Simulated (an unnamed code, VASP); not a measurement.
**ZnCu in VASP and in the unnamed code**

The input INCAR:

```
SYSTEM = ZnCu
ALGO = Fast ; EDIFF = 1E-7
ENCUT = 520 ; GGA = PE
ISIF = 2 ; ISMEAR = 0
LASPH = .True. ; LCHARG = .False.
LREAL = .False. ; LWAVE = .False.
NBANDS = 18 ; NELM = 100
PREC = Accurate ; SIGMA = 0.15
```

The input KPOINTS:

```
k-points
0
Gamma
  16 16 16
  0 0 0
```

POSCAR

```
ZnCu
1.0
    2.9219814141      0.1991311183      0.1991311183
    0.1991311183      2.9219814141      0.1991311183
    0.1991311183      0.1991311183      2.9219814141
Zn Cu
1 1
Direct
    0.5000000000      0.5000000000      0.5000000000
    0.0000000000      0.0000000000      0.0000000000
```

Input for the unnamed code:

```yaml
crystal:
  lattice:
    - [2.9219814141, 0.1991311183, 0.1991311183]
    - [0.1991311183, 2.9219814141, 0.1991311183]
    - [0.1991311183, 0.1991311183, 2.9219814141]
  atoms:
    - { symbol: Zn, position: [0.5, 0.5, 0.5] }
    - { symbol: Cu, position: [0.0, 0.0, 0.0] }
basis:
  ecutwfc: 520.0
kpoints:
  mp_grid: { grid: [16, 16, 16] }
hamiltonian:
  xc: pbe
scf:
  occupations: { method: gaussian, width: 0.15 }
output:
  forces: true
  stress: true
  eigenvalues: true
```

Alike in both runs: task single point; functional PBE; k mesh 16 × 16 × 16; occupations gaussian, width 0.15 eV; no spin polarisation.

```csv
,VASP,unnamed code
version,VASP 6.6.1,unnamed code
potentials or method,"VASP PAW PBE potentials, release 64 (Zn, Cu)","scalar-relativistic, plane waves, PAW"
plane-wave cutoff (eV),520,520
valence electrons in the cell,23,31
```

VASP gave:

| Item | Value |
| --- | --- |
| gap on the k mesh at the Fermi level (eV) | none |
| pressure (GPa) | 13.2 |
| traceless stress, the component that is largest in VASP (GPa) | -7.92 |

**Question.** Estimate the unnamed code's values.

**Answer.** gap on the k mesh at the Fermi level (eV): none; pressure (GPa): 12.6; traceless stress, the component that is largest in VASP (GPa): -7.83.

A gap of «none» marks a metal or a gap that the smearing closes. VASP's potentials hold 23 valence electrons a cell and the unnamed code's 31, so a difference there can come from the potentials and not from the codes.

How long it took:

|  | VASP | unnamed code |
| --- | --- | --- |
| wall time | not given | 16 s |
| run on | 1 core | 1 thread |
| processor | Intel Xeon 6975P-C (Granite Rapids) | Arm Neoverse V1 |
| launch command | `mpirun -np 1 vasp_std > vasp.out` | `dft run input.yaml --threads 1 --pin off --max-ram 2048MiB --backend cpu --events-out ev --progress --plain --runs-dir out` |

Each run was timed once on a host shared with other jobs, which can slow it. A time includes anything else that the run computed. The unnamed code was a development build.
